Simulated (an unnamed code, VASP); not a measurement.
## Li2ZnO2: VASP beside the unnamed code

```
Li Zn O
1.0
    -3.15989    0.00363    0.00296
     0.00492    0.00089   -5.17615
     0.00630   -5.47111    0.00080
Li Zn O
4 2 4
Cartesian
  -1.5726 -4.5572 -1.8587
  -3.1559 -1.8194 -1.8578
  -3.1527 -3.6434 -3.3119
  -1.5759 -0.9094 -3.3134
  -3.1535 -5.4677 0.0040
  -1.5772 -2.7337 0.0016
  -1.5739 -4.5562 -3.9280
  -3.1572 -1.8188 -3.9262
  -3.1512 -3.6440 -1.2429
  -1.5748 -0.9105 -1.2446
```

Change from the starting cell: cell x2, atoms moved at random (sigma 0.15 Å) and cell strained at random (1.5 %), then relaxed without symmetry.

Alike in both runs: functional PBE; k mesh 4 × 4 × 4; occupations gaussian, width 0.1 eV; no spin polarisation.

The unnamed code relaxed the structure, and its values are those at the end. VASP's run is a single point on that final structure, the one shown.

|  | VASP | unnamed code |
| --- | --- | --- |
| version | VASP 6.6.1 | unnamed code |
| potentials or method | VASP PAW PBE potentials, release 64 (Li_sv, Zn, O), cutoff 520 eV | scalar-relativistic, plane waves, PAW |
| valence electrons in the cell | 60 | 60 |

VASP gave:

| Property | Result |
| --- | --- |
| gap on the k mesh at the Fermi level (eV) | 2.92 |
| least direct gap on the mesh (eV) | 3.12 |
| rms of the force components (eV/Å) | 0.008 |

Question: Which values does the unnamed code return?

Answer: gap on the k mesh at the Fermi level (eV): 2.93; least direct gap on the mesh (eV): 3.13; rms of the force components (eV/Å): 0.002.

The k mesh is coarse, so the values compare programs but aren't converged. Noted on VASP's run: the cutoff is short for stress, so the pressure is rough.

Time and hardware:

|  | VASP | unnamed code |
| --- | --- | --- |
| wall time | not given | 45 s |
| run on | 1 core | 1 thread |
| processor | Intel Xeon 6975P-C (Granite Rapids) | Intel Xeon 6975P-C (Granite Rapids) |
| launch command | `mpirun -np 1 vasp_std > vasp.out` | `dft run input.yaml --threads 1 --pin off --max-ram 2560MiB --backend cpu --events-out ev --progress --plain --runs-dir out` |

Each run was timed once on a host shared with other jobs, which can slow it. The unnamed code's time covers its whole relaxation, of 8 steps. The unnamed code was a development build. These times show the scale of the cost.
